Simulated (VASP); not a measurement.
Here is a VASP 6.6.1 calculation.

File INCAR:

```
ALGO = Normal
EDIFF = 1E-6
ENCUT = 600
GGA = PE
GGA_COMPAT = F
ISIF = 2
ISMEAR = 0
LASPH = T
LCHARG = F
LREAL = F
LWAVE = F
NBANDS = 34
NELM = 120
PREC = Accurate
SIGMA = 0.05
```

Contents of KPOINTS:

```
k-points
0
Gamma
  4 4 4
```

Contents of POSCAR:

```
In3OF
1.0
    4.9692462563      0.0000000000      0.0000000000
    0.0000000000      4.9692462563      0.0000000000
    0.0000000000      0.0000000000      4.9692462563
F O In
1 1 3
Direct
    0.0000000000      0.0000000000      0.0000000000
    0.5000000000      0.5000000000      0.5000000000
    0.5000000000      0.5000000000      0.0000000000
    0.5000000000      0.0000000000      0.5000000000
    0.0000000000      0.5000000000      0.5000000000
```

Potentials or basis: VASP PAW PBE potentials, release 64 (F, O, In_d).

Run with:

```sh
$ cat potpaw_PBE.64/F/POTCAR potpaw_PBE.64/O/POTCAR potpaw_PBE.64/In_d/POTCAR > POTCAR
$ mpirun -np 1 vasp_std > vasp.out
```

(1) What does it give for the pressure?

(2) Estimate the band gap on the k mesh.

Answers

(1) -0.4 GPa.

(2) zero (bands 26 and 27 overlap by 0.11 eV).

Caveat: spin-orbit coupling is left out, which moves the levels of the heavy elements.

The PBE single point behind this (5 atoms in its input) took 57 s of wall time on one MPI rank of Intel Xeon 8481C. The host was shared, so the time is rough.
